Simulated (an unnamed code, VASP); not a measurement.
**Two plane-wave programs on Ti**

Contents of INCAR:

```
SYSTEM = Ti
ALGO = Normal
DIPOL = 0.5 0.5 0.505
EDIFF = 1E-7
ENCUT = 520
GGA = PE
IDIPOL = 3
ISIF = 2
ISMEAR = 0
LASPH = .True.
LCHARG = .True.
LDIPOL = .True.
LELF = .True.
LREAL = .False.
LVACPOTAV = .True.
LVHAR = .True.
LWAVE = .False.
NBANDS = 25
NELM = 60
PREC = Accurate
SIGMA = 0.1
```

The input KPOINTS:

```
k-points
0
Gamma
  6 6 1
  0 0 0
```

File POSCAR:

```
Ti
1.0
    4.5126780000      0.0000000000      0.0000000000
   -2.2563390000      3.9080930000      0.0000000000
    0.0000000000      0.0000000000     15.0000000000
Ti
3
Direct
    0.3333333300      0.6666666700      0.5157331600
    0.6666666700      0.3333333300      0.5157331600
    0.0000000000      0.0000000000      0.4842668400
```

Input for the unnamed code:

```yaml
crystal:
  lattice:
    - [4.512678, 0.0, 0.0]
    - [-2.256339, 3.908093, 0.0]
    - [0.0, 0.0, 15.0]
  atoms:
    - { symbol: Ti, position: [0.33333333, 0.66666667, 0.51573316] }
    - { symbol: Ti, position: [0.66666667, 0.33333333, 0.51573316] }
    - { symbol: Ti, position: [0.0, 0.0, 0.48426684] }
  periodic: [true, true, false]
basis:
  ecutwfc: 420
kpoints:
  mp_grid: { grid: [6, 6, 1] }
hamiltonian:
  xc: pbe
scf:
  occupations: { method: gaussian, width: 0.1 }
  lower_state_search: "off"
output:
  forces: true
  stress: true
  eigenvalues: true
```

Alike in both runs: task single point; functional PBE; k mesh 6 × 6 × 1; occupations gaussian, width 0.1 eV; no spin polarisation.

```csv
,VASP,unnamed code
version,VASP 6.6.1,unnamed code
potentials or method,"VASP PAW PBE potentials, release 64 (Ti_sv)","scalar-relativistic, plane waves, PAW"
plane-wave cutoff (eV),520,420
valence electrons in the cell,36,36
```

The unnamed code gave:

* gap on the k mesh at the Fermi level (eV): none
* rms of the force components (eV/Å): 0.218

Q: Estimate VASP's values.

A: gap on the k mesh at the Fermi level (eV): none; rms of the force components (eV/Å): 0.219.

Atom by atom the forces differ by 0.000 eV/Å (rms over components). A gap of «none» marks a metal or a gap that the smearing closes. The unnamed code's warnings: slab cell height set.

Cost of the runs:

- unnamed code: 12 s of wall time on 1 thread of an Intel Xeon at 2.5 GHz (Skylake/Cascade Lake), started by `dft run input.yaml --threads 1 --pin off --max-ram 2560MiB --backend cpu --events-out ev --progress --plain --runs-dir out`.

Each time is that of a single run on a shared host, so it is rough. A time includes anything else that the run computed. The unnamed code was a development build. These times show the scale of the cost.
